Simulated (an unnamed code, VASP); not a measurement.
**ZrBr in VASP and in the unnamed code**

```
Zr Br
1.0
     1.75155    1.01126    9.54414
    -1.75155    1.01126    9.54414
     0.00000   -2.02252    9.54414
Zr Br
2 2
Direct
  0.20920 0.20920 0.20920
  0.79080 0.79080 0.79080
  0.39170 0.39170 0.39170
  0.60830 0.60830 0.60830
```

Change from the starting cell: zz strain of +2 %, PAW files.

Alike in both runs: task electric field gradients; functional LDA; k mesh 10 × 10 × 10; occupations fermi-dirac, width 0.02 eV; no spin polarisation.

```csv
,VASP,unnamed code
version,VASP 6.6.1,unnamed code
potentials or method,"VASP PAW LDA potentials, release 64 (Zr_sv, Br)","PAW with the unnamed code's default frozen-core files, scalar-relativistic"
plane-wave cutoff (eV),520,420
valence electrons in the cell,38,38
```

VASP gave:

| Item | Value |
| --- | --- |
| pressure (GPa) | -4.7 |
| traceless stress, the component that is largest in VASP (GPa) | -1.21 |
| rms of the force components (eV/Å) | 0.220 |
| size of Vzz on the site where it differs most (V/Å²) | 12.0 |

Problem. Which values does the unnamed code return?

Solution. Pressure (GPa): -4.8; traceless stress, the component that is largest in VASP (GPa): -1.23; rms of the force components (eV/Å): 0.225; size of Vzz on the site where it differs most (V/Å²): 8.4.

LDA's correlation is that of Perdew and Zunger in VASP and of Perdew and Wang (1992) in the unnamed code. Atom by atom the forces differ by 0.008 eV/Å (rms over components).

Run times:

|  | VASP | unnamed code |
| --- | --- | --- |
| wall time | not given | 18 s |
| run on | 1 core | 1 thread |
| processor | Intel Xeon Platinum 8375C (Ice Lake) | Arm Neoverse V1 |
| launch command | `mpirun -np 1 vasp_std > vasp.out` | `dft run input.yaml --threads 1 --pin off --max-ram 4096MiB --backend cpu --events-out ev --progress --plain --runs-dir out` |

Each time is that of a single run on a host shared with other jobs, which can slow it. A run may also have computed things that aren't shown. The unnamed code was a development build. These times show the scale of the cost.
